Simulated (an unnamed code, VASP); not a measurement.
Mg2Ti3O3 in VASP and in the unnamed code

```
Mg Ti O
1.0
     2.84676    0.00041    0.00114
     1.23128    5.12005    0.00229
     0.65430    2.33214    7.29939
Mg Ti O
2 3 3
Direct
  0.45245 0.87473 0.07771
  0.57614 0.27191 0.25529
  0.93240 0.98496 0.71539
  0.11107 0.70116 0.46349
  0.17262 0.41864 0.82191
  0.71978 0.41465 0.62187
  0.54158 0.68937 0.86861
  0.49397 0.97792 0.50907
```

Change from the starting cell: the structure that the rattled cell fell into.

Alike in both runs: functional PBE; k mesh 12 × 6 × 4; occupations gaussian, width 0.1 eV; no spin polarisation.

The unnamed code relaxed the structure, and its values are those at the end. VASP's run is a single point on that final structure, the one shown.

```csv
,VASP,unnamed code
version,VASP 6.6.1,unnamed code
potentials or method,"VASP PAW PBE potentials, release 64 (Mg, Ti_sv, O)","scalar-relativistic, plane waves, PAW"
plane-wave cutoff (eV),520,420
valence electrons in the cell,58,74
```

The unnamed code gave:

- gap on the k mesh at the Fermi level (eV): none
- pressure (GPa): 0.0
- rms of the force components (eV/Å): 0.004

Q: What did VASP give for the same quantities?

A: gap on the k mesh at the Fermi level (eV): none; pressure (GPa): 0.2; rms of the force components (eV/Å): 0.020.

A gap of «none» marks a metal or a gap that the smearing closes. VASP's potentials hold 58 valence electrons a cell and the unnamed code's 74, so a difference there can come from the potentials and not from the codes.

Run times:

|  | VASP | unnamed code |
| --- | --- | --- |
| wall time | not given | 130 s |
| run on | 1 core | 1 thread |
| processor | Intel Xeon 8259CL | Intel Xeon 6975P-C (Granite Rapids) |
| launch command | `mpirun -np 1 vasp_std > vasp.out` | `dft run input.yaml --threads 1 --pin off --max-ram 2560MiB --backend cpu --events-out ev --progress --plain --runs-dir out` |

Each run was timed once on a shared host, so it is rough. The unnamed code's time covers its whole relaxation, of 4 steps. The unnamed code was a development build.
